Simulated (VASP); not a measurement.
# BAs (F-43m) in VASP: further runs

BAs is run at these levels: PBE; tasks: elastic constants, vibrations by perturbation theory.

Everything below comes from runs of VASP 6.6.1. Logs are shortened: lines on timing, memory, paths and dates and some standing lists are left out, and cuts for length are marked.

### Step 1. The cell of the first run

Symmetry: F-43m, No. 216, cubic system. The conventional cell has a = 4.809 Å, b = 4.809 Å, c = 4.809 Å, α = 90.00°, β = 90.00°, γ = 90.00°. Within 2.8 Å of B (site symmetry -43m) lie 4 As at 2.08 Å. Within 2.8 Å of As (site symmetry -43m) lie 4 B at 2.08 Å.

### Step 2. Elastic constants, PBE

INCAR reads:

```
SYSTEM = BAs
ALGO     = Normal         ! electronic algorithm
EDIFF    = 1E-8           ! SCF threshold, eV
ENCUT    = 500            ! plane-wave cutoff, eV
GGA      = PE             ! functional
GGA_COMPAT= .FALSE.      
IBRION   = 6              ! ionic algorithm
ISIF     = 3              ! what is computed and relaxed
ISMEAR   = 0              ! smearing method
LASPH    = .TRUE.         ! aspherical terms in the spheres
LCHARG   = .TRUE.         ! write CHGCAR
LREAL    = .FALSE.        ! projectors in reciprocal space
LWAVE    = .FALSE.        ! write WAVECAR
NBANDS   = 11             ! bands
NELM     = 120            ! most SCF steps
NFREE    = 2            
NSW      = 1              ! ionic steps
POTIM    = 0.015          ! step
PREC     = Accurate       ! precision mode
SIGMA    = 0.01           ! smearing width, eV
```

KPOINTS reads:

```
k-points
0
G
  10 10 10
  0 0 0
```

POSCAR reads:

```
BAs
1.0
    0.0000000000      2.4047314406      2.4047314406
    2.4047314406      0.0000000000      2.4047314406
    2.4047314406      2.4047314406      0.0000000000
B As
1 1
Direct
    0.0000000000      0.0000000000      0.0000000000
    0.2500000000      0.2500000000      0.2500000000
```

Potentials or basis: VASP PAW PBE potentials, release 64 (B, As).

Command:

```
$ cat potpaw_PBE.64/B/POTCAR potpaw_PBE.64/As/POTCAR > POTCAR
$ mpirun -np 1 vasp_std > vasp.out
```

OUTCAR:

```text
SYSTEM = BAs
   EDIFF = 1E-8
   ENCUT = 500
   GGA = PE
   IBRION = 6
   ISIF = 3
   ISMEAR = 0
   LASPH = .TRUE.
   LREAL = .FALSE.
   NELM = 120
   NFREE = 2
   NSW = 1
   POTIM = 0.015
   PREC = Accurate

 ion  position               nearest neighbor table
   1  0.000  0.000  0.000-   2 2.08   2 2.08   2 2.08   2 2.08
   2  0.250  0.250  0.250-   1 2.08   1 2.08   1 2.08   1 2.08

  LATTYP: Found a face centered cubic cell.
 ALAT       =     4.8094628812

  Lattice vectors:

 A1 = (   0.0000000000,   2.4047314406,   2.4047314406)
 A2 = (   2.4047314406,   0.0000000000,   2.4047314406)
 A3 = (   2.4047314406,   2.4047314406,   0.0000000000)

Analysis of symmetry for initial positions (statically):
=====================================================================
 Subroutine PRICEL returns:
 Original cell was already a primitive cell.

 Routine SETGRP: Setting up the symmetry group for a
 face centered cubic supercell.

 Subroutine GETGRP returns: Found 24 space group operations
 (whereof 24 operations were pure point group operations)
 out of a pool of 48 trial point group operations.

The static configuration has the point symmetry T_d .

Analysis of symmetry for dynamics (positions and initial velocities):
=====================================================================
 Subroutine PRICEL returns:
 Original cell was already a primitive cell.

 Routine SETGRP: Setting up the symmetry group for a
 face centered cubic supercell.

 Subroutine GETGRP returns: Found 24 space group operations
 (whereof 24 operations were pure point group operations)
 out of a pool of 48 trial point group operations.

The dynamic configuration has the point symmetry T_d .

 Subroutine INISYM returns: Found 24 space group operations
 (whereof 24 operations are pure point group operations),
 and found     1 'primitive' translations

----------------------------------------------------------------------------------------

                                     Primitive cell

  volume of cell :      27.8118

  direct lattice vectors                    reciprocal lattice vectors
     0.000000000  2.404731441  2.404731441    -0.207923426  0.207923426  0.207923426
     2.404731441  0.000000000  2.404731441     0.207923426 -0.207923426  0.207923426
     2.404731441  2.404731441  0.000000000     0.207923426  0.207923426 -0.207923426

  length of vectors
     3.400803817  3.400803817  3.400803817     0.360133938  0.360133938  0.360133938

  position of ions in fractional coordinates (direct lattice)
     0.000000000  0.000000000  0.000000000
     0.250000000  0.250000000  0.250000000

  ion indices of the primitive-cell ions
   primitive index   ion index
                 1           1
                 2           2

----------------------------------------------------------------------------------------

 KPOINTS: k-points

Automatic generation of k-mesh.
 Grid dimensions read from file:
 generate k-points for:   10   10   10

 Generating k-lattice:

  Cartesian coordinates                     Fractional coordinates (reciprocal lattice)
[... 111 lines left out ...]

------------------------ aborting loop because EDIFF is reached ----------------------------------------

  FORCE on cell =-STRESS in cart. coord.  units (eV):
  Direction    XX          YY          ZZ          XY          YZ          ZX
  --------------------------------------------------------------------------------------
  -------------------------------------------------------------------------------------
  Total        0.1021418      0.1021418      0.1021418      0.0000000      0.0000000      0.0000000
  in kB        5.8841591      5.8841591      5.8841591      0.0000000      0.0000000      0.0000000
  external PRESSURE =       5.8841591 kB  Pullay stress =       0.0000000 kB
[... 89 lines left out ...]
  FREE ENERGIE OF THE ION-ELECTRON SYSTEM (eV)
  ---------------------------------------------------
  free  energy   TOTEN  =       -11.4063423509 eV

  energy  without entropy=      -11.4063423509  energy(sigma->0) =      -11.40634235

[... ionic steps 4 to 14 ...]

--------------------------------------- Ionic step       15  -------------------------------------------

 number of electron       8.0000000 magnetization

------------------------ aborting loop because EDIFF is reached ----------------------------------------
[... 67 lines left out ...]
--------------------------------------- Ionic step       17  -------------------------------------------

 number of electron       8.0000000 magnetization

 Free energy of the ion-electron system (eV)
  ---------------------------------------------------
  ext. energy  EPLUGINS =         0.00000000
  ---------------------------------------------------
  free energy    TOTEN  =       -11.41136029 eV

  energy without entropy =      -11.41136029  energy(sigma->0) =      -11.41136029

 E-fermi :   6.1538     XC(G=0): -10.4964

 val. band max:        6.0081950152   @ k =   0.0000   0.0000   0.0000
 cond. band min:       7.0980715732   @ k =   0.0000   0.4000   0.4000
 fundamental gap:      1.0898765580
 Fermi energy:         6.1537863960

 k-point     1 :       0.0000    0.0000    0.0000
  band No.  band energies     occupation
      1      -9.3138      2.00000
      2       5.7994      2.00000
      3       5.9049      2.00000
      4       6.0082      2.00000
      5       9.0743      0.00000
      6       9.1539      0.00000
      7       9.2364      0.00000
      8      10.3335      0.00000
      9      15.3888      0.00000
     10      18.7725      0.00000
     11      18.7728      0.00000
[... 309 lines left out ...]
 k-point    24 :       0.4000    0.3000    0.0000
  band No.  band energies     occupation
      1      -6.7230      2.00000
      2      -0.5240      2.00000
      3       2.0391      2.00000
      4       2.4897      2.00000
      5       7.6050      0.00000
      6       9.2891      0.00000
      7      14.6073      0.00000
      8      14.8645      0.00000
      9      17.7643      0.00000
     10      21.4619      0.00000
     11      21.6057      0.00000

 [... further k-points ...]

------------------------ aborting loop because EDIFF is reached ----------------------------------------

  FORCE on cell =-STRESS in cart. coord.  units (eV):
  Direction    XX          YY          ZZ          XY          YZ          ZX
  --------------------------------------------------------------------------------------
  -------------------------------------------------------------------------------------
  Total        0.1024058      0.1056514      0.1056514      0.0000000      0.1021468      0.0000000
  in kB        5.8993670      6.0863400      6.0863400      0.0000000      5.8844483      0.0000000
  external PRESSURE =       6.0240156 kB  Pullay stress =       0.0000000 kB
[... 17 lines left out ...]
  FREE ENERGIE OF THE ION-ELECTRON SYSTEM (eV)
  ---------------------------------------------------
  free  energy   TOTEN  =       -11.4113602865 eV

  energy  without entropy=      -11.4113602865  energy(sigma->0) =      -11.41136029

 INTERNAL STRAIN TENSORS FROM STRAINED CELLS
 ============================================

 INTERNAL STRAIN TENSOR FOR ION    1 for displacements in x,y,z  (eV/Angst):
          X           Y           Z          XY          YZ          ZX
  --------------------------------------------------------------------------------
  x    -0.00000     0.00000    -0.00000     0.00000     6.80448     0.00000
  y     0.00000    -0.00000    -0.00000     0.00000     0.00000     6.80449
  z     0.00000     0.00000     0.00000     6.80443     0.00000    -0.00000

 INTERNAL STRAIN TENSORS FROM DISPLACED ATOMS
 ============================================

 INTERNAL STRAIN TENSOR FOR ION    1 for displacements in x,y,z  (eV/Angst):
          X           Y           Z          XY          YZ          ZX
  --------------------------------------------------------------------------------
  x    -0.00000    -0.00000    -0.00000     0.00000     6.80832     0.00000
  y     0.00000    -0.00000     0.00000     0.00000     0.00000     6.80832
  z    -0.00000    -0.00000    -0.00000     6.80832     0.00000     0.00000

 INTERNAL STRAIN TENSOR FOR ION    2 for displacements in x,y,z  (eV/Angst):
          X           Y           Z          XY          YZ          ZX
  --------------------------------------------------------------------------------
  x     0.00000     0.00000     0.00000     0.00000    -6.80399     0.00000
  y     0.00000     0.00000     0.00000     0.00000     0.00000    -6.80399
  z     0.00000     0.00000     0.00000    -6.80399     0.00000     0.00000

 Eigenvectors and eigenvalues of the dynamical matrix
 ----------------------------------------------------

   1 f  =   20.439597 THz   128.425774 2PiTHz  681.791560 cm-1    84.531342 meV
             X         Y         Z           dx          dy          dz
      0.000000  0.000000  0.000000     0.000000    0.934828    0.000000
      1.202366  1.202366  1.202366     0.000000   -0.355102    0.000000
[... 21 lines left out ...]
   6 f/i=    0.000102 THz     0.000638 2PiTHz    0.003387 cm-1     0.000420 meV
             X         Y         Z           dx          dy          dz
      0.000000  0.000000  0.000000     0.000000    0.000000   -0.355102
      1.202366  1.202366  1.202366     0.000000    0.000000   -0.934828

--------------------------------------------------------------------------------------------------------

 ELASTIC MODULI CONTR FROM IONIC RELAXATION (kBar)
 Direction    XX          YY          ZZ          XY          YZ          ZX
 --------------------------------------------------------------------------------
 XX          -0.0000     -0.0000     -0.0000      0.0000      0.0000     -0.0000
 YY          -0.0000     -0.0000     -0.0000      0.0000      0.0000      0.0000
 ZZ          -0.0000     -0.0000     -0.0000      0.0000      0.0000     -0.0000
 XY           0.0000      0.0000      0.0000   -165.2416      0.0000      0.0000
 YZ           0.0000      0.0000      0.0000      0.0000   -165.2416      0.0000
 ZX          -0.0000      0.0000     -0.0000      0.0000      0.0000   -165.2416
 --------------------------------------------------------------------------------

 TOTAL ELASTIC MODULI (kBar)
 Direction    XX          YY          ZZ          XY          YZ          ZX
 --------------------------------------------------------------------------------
 XX        2685.8437    662.8090    662.8090     -0.0000      0.0000     -0.0000
 YY         662.8090   2685.8437    662.8090      0.0000      0.0000      0.0000
 ZZ         662.8090    662.8090   2685.8437      0.0000      0.0000     -0.0000
 XY          -0.0000      0.0000      0.0000   1453.4764      0.0000      0.0000
 YZ           0.0000      0.0000      0.0000      0.0000   1453.4764      0.0000
 ZX          -0.0000      0.0000     -0.0000      0.0000      0.0000   1453.4764
 --------------------------------------------------------------------------------
```

It took 9.3 min on 1 thread of Intel Xeon 8481C, shared host; peak memory 0.3 GiB.

Results:

| Item | Value |
| --- | --- |
| Elastic constants C11, C12, C44 | 269, 66, 145 GPa |
| Voigt bulk modulus | 134 GPa |
| Highest phonon frequency at Γ, LO-TO splitting left out | 682 cm⁻¹ |

Phonon frequencies in cm⁻¹ (negative: imaginary):
```tsv
q point	frequencies
(0.000, 0.000, 0.000)	0 0 0 682 682 682
```

Elastic tensor in Voigt notation (GPa, in the Cartesian axes of the cell as first typed):
```
269  66  66   0   0   0
 66 269  66   0   0   0
 66  66 269   0   0   0
  0   0   0 145   0   0
  0   0   0   0 145   0
  0   0   0   0   0 145
```

Clamped-ion elastic tensor (GPa):
```
269  66  66   0   0   0
 66 269  66   0   0   0
 66  66 269   0   0   0
  0   0   0 162   0   0
  0   0   0   0 162   0
  0   0   0   0   0 162
```

### Step 3. Vibrations by perturbation theory, PBE

INCAR reads:

```
PREC     = Accurate       # precision mode
ENCUT    = 500            # plane-wave cutoff, eV
EDIFF    = 1E-8           # SCF threshold, eV
ISMEAR   = 0              # smearing method
SIGMA    = 0.01           # smearing width, eV
LREAL    = False          # projectors in reciprocal space
LASPH    = True           # aspherical terms in the spheres
NELM     = 120            # most SCF steps
ALGO     = Normal         # electronic algorithm
ISIF     = 2              # what is computed and relaxed
LWAVE    = False          # write WAVECAR
LCHARG   = True           # write CHGCAR
GGA      = PE             # functional
NBANDS   = 11             # bands
IBRION   = 8              # ionic algorithm
NSW      = 1              # ionic steps
LEPSILON = True           # dielectric tensor by DFPT
GGA_COMPAT= False
```

KPOINTS reads:

```
Automatic mesh
0
Gamma
  10 10 10
```

POSCAR is that of step 2.

Potentials or basis: VASP PAW PBE potentials, release 64 (B, As).

Command:

```
$ cat potpaw_PBE.64/B/POTCAR potpaw_PBE.64/As/POTCAR > POTCAR
$ mpirun -np 1 vasp_std > vasp.out
```

OUTCAR:

```text
PREC = Accurate
   ENCUT = 500
   EDIFF = 1E-8
   ISMEAR = 0
   LREAL = False
   LASPH = True
   NELM = 120
   ISIF = 2
   GGA = PE
   IBRION = 8
   NSW = 1
   LEPSILON = True

 ion  position               nearest neighbor table
   1  0.000  0.000  0.000-   2 2.08   2 2.08   2 2.08   2 2.08
   2  0.250  0.250  0.250-   1 2.08   1 2.08   1 2.08   1 2.08

  LATTYP: Found a face centered cubic cell.
 ALAT       =     4.8094628812

[... 664 lines left out ...]
      1.202366  1.202366  1.202366     0.000000   -0.355137    0.000000
[... 21 lines left out ...]
   6 f/i=    0.000652 THz     0.004094 2PiTHz    0.021734 cm-1     0.002695 meV
             X         Y         Z           dx          dy          dz
      0.000000  0.000000  0.000000     0.000000    0.000000   -0.355137
      1.202366  1.202366  1.202366     0.000000    0.000000   -0.934814

--------------------------------------------------------------------------------------------------------

 MACROSCOPIC STATIC DIELECTRIC TENSOR IONIC CONTRIBUTION
 ------------------------------------------------------
           0.089373     0.000000     0.000000
           0.000000     0.089373     0.000000
           0.000000     0.000000     0.089373
 ------------------------------------------------------

 ELASTIC MODULI CONTR FROM IONIC RELAXATION (kBar)
 Direction    XX          YY          ZZ          XY          YZ          ZX
 --------------------------------------------------------------------------------
 XX          -0.0000     -0.0000      0.0000     -0.0000     -0.0000     -0.0000
 YY          -0.0000     -0.0000      0.0000      0.0000     -0.0000      0.0000
 ZZ           0.0000      0.0000     -0.0000     -0.0000      0.0000      0.0000
 XY          -0.0000      0.0000     -0.0000   -152.6097      0.0000      0.0000
 YZ          -0.0000     -0.0000      0.0000      0.0000   -152.6097      0.0000
 ZX          -0.0000      0.0000      0.0000      0.0000      0.0000   -152.6097
 --------------------------------------------------------------------------------

 PIEZOELECTRIC TENSOR IONIC CONTR  for field in x, y, z        (C/m^2)
          XX          YY          ZZ          XY          YZ          ZX
  --------------------------------------------------------------------------------
  x    -0.00000    -0.00000     0.00000     0.00000    -0.10989     0.00000
  y    -0.00000     0.00000     0.00000     0.00000    -0.00000    -0.10989
  z    -0.00000     0.00000    -0.00000    -0.10989     0.00000     0.00000
```

Wall time 5.3 min (1 thread of Intel Xeon 8481C, shared host); peak memory 0.28 GiB.

Results:

| Quantity | Value |
| --- | --- |
| Electronic dielectric tensor (diagonal) | 9.97 |
| Born charges (mean of the diagonal) | B -0.47; As +0.47 e |
| Highest phonon frequency at Γ, LO-TO splitting left out | 682 cm⁻¹ |

Phonon frequencies in cm⁻¹ (negative: imaginary):
| q point | frequencies |
| --- | --- |
| (0.000, 0.000, 0.000) | 0 0 0 682 682 682 |

Electronic dielectric tensor:
```
9.97 0.00 0.00
0.00 9.97 0.00
0.00 0.00 9.97
```

Born effective charge tensors (e):
atom 1, B
```
-0.47  0.00  0.00
 0.00 -0.47  0.00
 0.00  0.00 -0.47
```
atom 2, As
```
0.47 0.00 0.00
0.00 0.47 0.00
0.00 0.00 0.47
```
